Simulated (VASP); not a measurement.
# Hf: single point with PBEsol

Hf, a slab with vacuum:

```
CELL_PARAMETERS angstrom
3.15845 0.00000 0.00000
-1.57923 2.73530 0.00000
0.00000 0.00000 28.50450
ATOMIC_POSITIONS crystal
Hf 0.83333 0.16667 0.28415
Hf 0.16667 0.83333 0.36651
Hf 0.83333 0.16667 0.45676
Hf 0.16667 0.83333 0.54324
Hf 0.83333 0.16667 0.63349
Hf 0.16667 0.83333 0.71585
```

| Item | Value |
| --- | --- |
| Program | VASP 6.6.1 |
| Task | single point |
| Functional | PBEsol |
| Potentials or basis | VASP PAW PBE potentials, release 64 (Hf_pv) |
| Cutoff | 450 eV |
| k mesh | 12 × 12 × 1 |
| Occupations | fermi-dirac, width 0.08 eV |
| Spin | no spin polarisation |

```yaml
Largest_force: 0.045 eV/Å
Band_gap_on_the_k_mesh: zero (bands 30 and 31 overlap by 1.52 eV)
```

Forces in eV/Å, atoms in the order of the input:
```
Hf   0.000  0.000  0.040
Hf   0.000  0.000 -0.019
Hf   0.000  0.000  0.007
Hf   0.000  0.000 -0.009
Hf   0.000  0.000  0.027
Hf   0.000  0.000 -0.045
```

Levels at points of the mesh, in eV from the Fermi level:
```csv
k point,band 28,band 29,band 30,band 31,band 32,band 33,band 34,band 35
"(0.00, 0.00, 0.00)",0.53,0.82,1.02,1.02,1.02,1.02,1.14,1.14
"(0.50, 0.00, 0.00)",-0.98,-0.96,0.30,0.49,0.96,1.29,1.37,1.37
```

Run time: 10 min on 4 MPI ranks on Intel(R) Xeon(R) Platinum 8488C (Sapphire Rapids), on a shared host, peak memory 0.38 GiB a rank.

Caveat: the PAW data sets were made with another functional, which shifts forces and pressure a little; spin-orbit coupling is left out, which moves the levels of the heavy elements.
